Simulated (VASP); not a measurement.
# SmTa3Cl2 (P3m1) in VASP: notebook, part 2 of 2

VASP 6.6.1.

### Step 3. Single point, PBE (23.97 Å³/atom)

This run uses another cell than the first one, of 23.97 Å³/atom.

INCAR reads:

```
SYSTEM = SmTa3Cl2
  ALGO = Normal
  EDIFF = 1E-6
  ENCUT = 500
  GGA = PE
  GGA_COMPAT = .FALSE.
  ISIF = 2
  ISMEAR = 0
  LASPH = .TRUE.
  LCHARG = .FALSE.
  LMAXMIX = 6
  LREAL = .FALSE.
  LWAVE = .FALSE.
  NBANDS = 38
  NELM = 200
  PREC = Accurate
  SIGMA = 0.1
```

KPOINTS reads:

```
k-points
0
G
  6 6 6
  0 0 0
```

POSCAR reads:

```
SmTa3Cl2
1.0
    4.8430751527      0.0000000000      0.0000000000
   -2.4215375763      4.1942261146      0.0000000000
    0.0000000000      0.0000000000      7.0793923439
Sm Ta Cl
1 3 2
Direct
    0.6666666667      0.3333333333      0.9313502809
    0.0000000000      0.0000000000      0.5812795617
    0.3333333333      0.6666666667      0.4640698219
    0.6666666667      0.3333333333      0.4892093469
    0.0000000000      0.0000000000      0.9297545216
    0.3333333333      0.6666666667      0.1043364670
```

Potentials or basis: VASP PAW PBE potentials, release 64 (Sm_3, Ta_pv, Cl), 4f in core.

Run with:

```sh
> cat potpaw_PBE.64/Sm_3/POTCAR potpaw_PBE.64/Ta_pv/POTCAR potpaw_PBE.64/Cl/POTCAR > POTCAR
> mpirun -np 1 vasp_std > vasp.out
```

OUTCAR:

```text
SYSTEM = SmTa3Cl2
   EDIFF = 1E-6
   ENCUT = 500
   GGA = PE
   ISIF = 2
   ISMEAR = 0
   LASPH = .TRUE.
   LREAL = .FALSE.
   NELM = 200
   PREC = Accurate

 ion  position               nearest neighbor table
   1  0.667  0.333  0.931-   5 2.80   5 2.80   5 2.80   6 3.05   6 3.05   6 3.05   4 3.13
   2  0.000  0.000  0.581-   5 2.47   4 2.87   4 2.87   4 2.87   3 2.92   3 2.92   3 2.92
   3  0.333  0.667  0.464-   6 2.55   4 2.80   4 2.80   4 2.80   2 2.92   2 2.92   2 2.92
   4  0.667  0.333  0.489-   3 2.80   3 2.80   3 2.80   2 2.87   2 2.87   2 2.87   1 3.13
   5  0.000  0.000  0.930-   2 2.47   1 2.80   1 2.80   1 2.80
   6  0.333  0.667  0.104-   3 2.55   1 3.05   1 3.05   1 3.05

  LATTYP: Found a hexagonal cell.
 ALAT       =     4.8430751527
 C/A-ratio  =     1.4617556244

  Lattice vectors:

 A1 = (   4.8430751527,   0.0000000000,   0.0000000000)
 A2 = (  -2.4215375763,   4.1942261146,   0.0000000000)
 A3 = (   0.0000000000,   0.0000000000,   7.0793923439)

Analysis of symmetry for initial positions (statically):
=====================================================================
 Subroutine PRICEL returns:
 Original cell was already a primitive cell.

 Routine SETGRP: Setting up the symmetry group for a
 hexagonal supercell.

 Subroutine GETGRP returns: Found  6 space group operations
 (whereof  6 operations were pure point group operations)
 out of a pool of 24 trial point group operations.

The static configuration has the point symmetry C_3v.

Analysis of symmetry for dynamics (positions and initial velocities):
=====================================================================
 Subroutine PRICEL returns:
 Original cell was already a primitive cell.

 Routine SETGRP: Setting up the symmetry group for a
 hexagonal supercell.

 Subroutine GETGRP returns: Found  6 space group operations
 (whereof  6 operations were pure point group operations)
 out of a pool of 24 trial point group operations.

The dynamic configuration has the point symmetry C_3v.

 Subroutine INISYM returns: Found  6 space group operations
 (whereof  6 operations are pure point group operations),
 and found     1 'primitive' translations

----------------------------------------------------------------------------------------

                                     Primitive cell

  volume of cell :     143.8034

  direct lattice vectors                    reciprocal lattice vectors
     4.843075153  0.000000000  0.000000000     0.206480380  0.119211503  0.000000000
    -2.421537576  4.194226115  0.000000000     0.000000000  0.238423006  0.000000000
     0.000000000  0.000000000  7.079392344     0.000000000  0.000000000  0.141255061

  length of vectors
     4.843075153  4.843075153  7.079392344     0.238423006  0.238423006  0.141255061

  position of ions in fractional coordinates (direct lattice)
     0.666666667  0.333333333  0.931350281
     0.000000000  0.000000000  0.581279562
     0.333333333  0.666666667  0.464069822
     0.666666667  0.333333333  0.489209347
     0.000000000  0.000000000  0.929754522
     0.333333333  0.666666667  0.104336467

  ion indices of the primitive-cell ions
   primitive index   ion index
                 1           1
                 2           2
                 3           3
                 4           4
                 5           5
                 6           6

----------------------------------------------------------------------------------------

 KPOINTS: k-points

Automatic generation of k-mesh.
 Grid dimensions read from file:
 generate k-points for:    6    6    6

 Generating k-lattice:

  Cartesian coordinates                     Fractional coordinates (reciprocal lattice)
     0.034413397  0.019868584  0.000000000     0.166666667  0.000000000  0.000000000
     0.000000000  0.039737168  0.000000000     0.000000000  0.166666667  0.000000000
     0.000000000  0.000000000  0.023542510     0.000000000  0.000000000  0.166666667

  Length of vectors
     0.039737168  0.039737168  0.023542510

  Shift w.r.t. Gamma in fractional coordinates (k-lattice)
     0.000000000  0.000000000  0.000000000

 Subroutine IBZKPT returns following result:
 ===========================================

 Found     34 irreducible k-points:

 Following reciprocal coordinates:
            Coordinates               Weight
  0.000000  0.000000  0.000000      1.000000
  0.166667 -0.000000  0.000000      6.000000
  0.333333  0.000000  0.000000      6.000000
  0.500000  0.000000  0.000000      3.000000
  0.166667  0.166667  0.000000      6.000000
  0.333333  0.166667  0.000000     12.000000
[... 16 lines left out ...]
  0.500000  0.000000  0.333333      6.000000
  0.166667  0.166667  0.333333     12.000000
 [... further k-points ...]
   k-points           NKPTS =     34   k-points in BZ     NKDIM =     34   number of bands    NBANDS=     38
   number of dos      NEDOS =    301   number of ions     NIONS =      6
   total plane-waves  NPLWV =  69984
   dimension x,y,z NGX =    36 NGY =   36 NGZ =   54
   dimension x,y,z NGXF=    72 NGYF=   72 NGZF=  108
   ions per type =               1   3   2
   NGX,Y,Z   is equivalent  to a cutoff of  12.36, 12.36, 12.68 a.u.
   NGXF,Y,Z  is equivalent  to a cutoff of  24.72, 24.72, 25.36 a.u.
 SYSTEM =  SmTa3Cl2
   PREC   = accura    normal or accurate (medium, high low for compatibility)
   ISTART =      0    job   : 0-new  1-cont  2-samecut
   ICHARG =      2    charge: 1-file 2-atom 10-const
   ISPIN  =      1    spin polarized calculation?
   LNONCOLLINEAR =      F non collinear calculations
   LSORBIT =      F    spin-orbit coupling
   LASPH  =      T    aspherical Exc in radial PAW
   ENCUT  =  500.0 eV  36.75 Ry    6.06 a.u.   8.83  8.83 12.91*2*pi/ulx,y,z
   NELM   =    200;   NELMIN=  2; NELMDL= -5     # of ELM steps
   EDIFF  = 0.1E-05   stopping-criterion for ELM
   LREAL  =      F    real-space projection
[... 7 lines left out ...]
   TEBEG  =    0.0;   TEEND  =   0.0 temperature during run
   PSTRESS=    0.0 pullay stress
   NELECT =      58.0000    total number of electrons
   NUPDOWN=      -1.0000    fix difference up-down
   EMIN   =  10.00;   EMAX   =-10.00  energy-range for DOS
   EFERMI =   0.00;   METHOD = LEGACY
   ISMEAR =     0;   SIGMA  =   0.10  broadening in eV -4-tet -1-fermi 0-gaus
   EFERMI_NEDOS =   21; number of points for ismear=-14 and -15
   IALGO  =     38    algorithm
   IMIX   =      4    mixing-type and parameters
     AMIX     =   0.40;   BMIX     =  1.00
     AMIX_MAG =   1.60;   BMIX_MAG =  1.00
  volume/ion in A,a.u.               =      23.97       161.74
  Fermi-wavevector in a.u.,A,eV,Ry     =   1.209561  2.285739 19.905842  1.463038
  Thomas-Fermi vector in A             =   2.345135
   LORBIT       =      0    0 simple, 1 ext, 2 COOP (PROOUT), +10 PAW based schemes
   GGA     = PE    functional components
   LHFCALC =     F    Hartree Fock is set to
   AEXX    =    0.0000 exact exchange contribution
   IVDW    =     0    specifies the selected vdW correction
   LEPSILON=     F    determine dielectric tensor
   LRPA    =     F    only Hartree local field effects (RPA)
 non-spin polarized calculation
 Gauss-broadening in eV      SIGMA  =   0.10
  energy-cutoff  :      500.00
  volume of cell :      143.80
 maximum number of plane-waves:      3679
 NGX is ok and might be reduce to    36
   NGX = 17   NGY = 17   NGZ = 25

 number of electron      58.0000004 magnetization

 Free energy of the ion-electron system (eV)
  ---------------------------------------------------
  ext. energy  EPLUGINS =         0.00000000
  ---------------------------------------------------
  free energy    TOTEN  =       -45.08683801 eV

  energy without entropy =      -45.06078475  energy(sigma->0) =      -45.07381138

 E-fermi :   4.2985     XC(G=0): -10.2840

 val. band max:        4.2749169890   @ k =   0.0000   0.3333   0.3333
 cond. band min:       4.2999650111   @ k =   0.3333   0.3333   0.5000
 fundamental gap:      0.0250480221
 Fermi energy:         4.2985151798

 k-point     1 :       0.0000    0.0000    0.0000
  band No.  band energies     occupation
      1     -37.8469      2.00000
      2     -30.2183      2.00000
      3     -30.1702      2.00000
      4     -30.0962      2.00000
      5     -30.0962      2.00000
      6     -29.9727      2.00000
[... 30 lines left out ...]
     37       7.2474      0.00000
     38       7.6902      0.00000
[... 941 lines left out ...]
     37       7.2703      0.00000
     38       7.4441      0.00000

 [... further k-points ...]
[... 5 lines left out ...]
  --------------------------------------------------------------------------------------
  -------------------------------------------------------------------------------------
  Total       -2.4105092     -2.4105092     -2.4096567     -0.0000000      0.0000000      0.0000000
  in kB      -26.8565575    -26.8565575    -26.8470598     -0.0000000      0.0000000      0.0000000
  external PRESSURE =     -26.8533916 kB  Pullay stress =       0.0000000 kB

 VOLUME and BASIS-vectors are now :
 -----------------------------------------------------------------------------
  energy-cutoff  :      500.00
  volume of cell :      143.80
      direct lattice vectors                 reciprocal lattice vectors
     4.843075153  0.000000000  0.000000000     0.206480380  0.119211503  0.000000000
    -2.421537576  4.194226115  0.000000000     0.000000000  0.238423006  0.000000000
     0.000000000  0.000000000  7.079392344     0.000000000  0.000000000  0.141255061

 POSITION                                       TOTAL-FORCE (eV/Angst)
 -----------------------------------------------------------------------------------
      2.42154      1.39808      6.59339        -0.000000      0.000000      0.015675
      0.00000      0.00000      4.11511        -0.000000      0.000000     -0.013590
     -0.00000      2.79615      3.28533         0.000000      0.000000      0.002236
      2.42154      1.39808      3.46330        -0.000000      0.000000     -0.004063
      0.00000      0.00000      6.58210         0.000000     -0.000000      0.015900
     -0.00000      2.79615      0.73864         0.000000     -0.000000     -0.016159
 -----------------------------------------------------------------------------------
    total drift:                                0.000000     -0.000000     -0.000299

  FREE ENERGIE OF THE ION-ELECTRON SYSTEM (eV)
  ---------------------------------------------------
  free  energy   TOTEN  =       -45.0868380051 eV

  energy  without entropy=      -45.0607847492  energy(sigma->0) =      -45.07381138
```

Run time: 79 s. Hardware: 1 thread of Intel Xeon Platinum 8559C (Emerald Rapids), shared host; peak memory 0.34 GiB.

Results:

```yaml
Free_energy: -45.0868 eV
Pressure: -2.7 GPa
Largest_force: 0.016 eV/Å
Band_gap_on_the_k_mesh: zero (bands 29 and 30 overlap by 0.70 eV)
```

Forces in eV/Å, atoms in the order of the input:
```
Sm   0.000  0.000  0.016
Ta   0.000  0.000 -0.014
Ta   0.000  0.000  0.002
Ta   0.000  0.000 -0.004
Cl   0.000  0.000  0.016
Cl   0.000  0.000 -0.016
```

Levels at points of the mesh, in eV from the Fermi level:
| k point | band 25 | band 26 | band 27 | band 28 | band 29 | band 30 | band 31 | band 32 | band 33 | band 34 |
| --- | --- | --- | --- | --- | --- | --- | --- | --- | --- | --- |
| (0.00, 0.00, 0.00) | -1.17 | -1.01 | -1.01 | -0.53 | 0.31 | 0.31 | 0.79 | 0.79 | 1.61 | 2.14 |
| (0.50, 0.00, 0.00) | -1.69 | -1.47 | -0.85 | -0.82 | -0.52 | -0.29 | 1.32 | 1.46 | 1.79 | 2.44 |
| (0.00, 0.00, 0.50) | -1.34 | -1.02 | -1.02 | 0.36 | 0.41 | 0.41 | 0.66 | 0.66 | 1.73 | 2.16 |
| (0.50, 0.00, 0.50) | -1.49 | -1.39 | -0.88 | -0.86 | -0.49 | 0.49 | 1.18 | 1.20 | 1.54 | 1.83 |

Caveat: spin-orbit coupling is left out, which moves the levels of the heavy elements; the 4f electrons are frozen in the core, so they carry no moment and show no levels; the run has no spin polarisation. Spin polarisation is off, so any magnetic state and its effect on volume and gap are missing.

### Step 4. Single point, PBE (20.58 Å³/atom)

This run uses another cell than the first one, of 20.58 Å³/atom.

INCAR reads:

```
PREC = Accurate
ENCUT = 500
EDIFF = 1E-6
ISMEAR = 0
SIGMA = 0.1
LREAL = F
LASPH = T
NELM = 200
ALGO = Normal
ISIF = 2
LWAVE = F
LCHARG = T
GGA = PE
LELF = T
LVHAR = T
NBANDS = 38
GGA_COMPAT = F
LMAXMIX = 6
```

KPOINTS reads:

```
Automatic mesh
0
Gamma
  6 6 6
```

POSCAR reads:

```
SmTa3Cl2
1.0
    4.8202579449      0.0000000000      0.0000000000
   -2.4101289725      4.1744658331      0.0000000000
    0.0000000000      0.0000000000      6.1352655836
Sm Ta Cl
1 3 2
Direct
    0.6666666667      0.3333333333      0.9778538001
    0.0000000000      0.0000000000      0.5604484738
    0.3333333333      0.6666666667      0.4553970647
    0.6666666667      0.3333333333      0.4912868008
    0.0000000000      0.0000000000      0.9538009107
    0.3333333333      0.6666666667      0.0612129499
```

Run with:

```sh
> cat potpaw_PBE.64/Sm_3/POTCAR potpaw_PBE.64/Ta_pv/POTCAR potpaw_PBE.64/Cl/POTCAR > POTCAR
> mpirun -np 1 vasp_std > vasp.out
```

Run time: 89 s. Hardware: 1 thread of Intel Xeon Platinum 8559C (Emerald Rapids), shared host; peak memory 0.33 GiB.

Results (log left out):

* Free energy: -44.9181 eV
* Pressure: 6.7 GPa
* Largest force: 0.018 eV/Å
* Band gap on the k mesh: zero (bands 29 and 30 overlap by 1.04 eV)

Forces on the atoms (eV/Å):
```
Sm   0.000  0.000  0.011
Ta   0.000  0.000 -0.018
Ta   0.000  0.000  0.007
Ta   0.000  0.000  0.000
Cl   0.000  0.000  0.012
Cl   0.000  0.000 -0.011
```

Levels at points of the mesh, in eV from the Fermi level:
```
           k point  band 25  band 26  band 27  band 28  band 29  band 30  band 31  band 32  band 33  band 34
(0.00, 0.00, 0.00)    -1.41    -1.01    -1.01    -0.15     0.15     0.15     0.96     0.96     1.69     1.69
(0.50, 0.00, 0.00)    -1.98    -1.97    -0.93    -0.86    -0.70    -0.69     1.84     1.97     2.36     2.65
(0.00, 0.00, 0.50)    -0.98    -0.98    -0.98     0.35     0.35     0.51     0.51     0.81     1.90     1.90
(0.50, 0.00, 0.50)    -1.48    -1.05    -0.95    -0.78    -0.69     0.53     0.73     1.85     2.05     2.33
```

Caveat: the cell stands under pressure; spin-orbit coupling is left out, which moves the levels of the heavy elements; the 4f electrons are frozen in the core, so they carry no moment and show no levels; the run has no spin polarisation.

### Step 5. The runs side by side

```tsv
cell	gap on the mesh (eV)	pressure (GPa)	largest force (eV/Å)
a = 4.841, b = 4.841, c = 6.884 Å, angles 90.0, 90.0, 120.0°, 6 atoms, atomic positions A	none	-1.5	0.02
a = 4.843, b = 4.843, c = 7.079 Å, angles 90.0, 90.0, 120.0°, 6 atoms, atomic positions B	none	-2.7	0.02
a = 4.820, b = 4.820, c = 6.135 Å, angles 90.0, 90.0, 120.0°, 6 atoms, atomic positions C	none	6.7	0.02
```

Alike in all rows: task single point; level PBE; potentials or basis VASP PAW PBE potentials, release 64 (Sm_3, Ta_pv, Cl), 4f in core; no spin polarisation; k mesh 6 × 6 × 6; cutoff (eV) 500; smearing gaussian 0.1 eV.

Caveats: spin-orbit coupling is left out, which moves the levels of the heavy elements; the 4f electrons are frozen in the core, so they carry no moment and show no levels; the run has no spin polarisation; the cell stands under pressure (at least some runs).

Total energies depend on the potentials used, so only differences within one code and one set of settings carry meaning.

The gap in the log of VASP goes by the Fermi energy; the results here count the filled bands.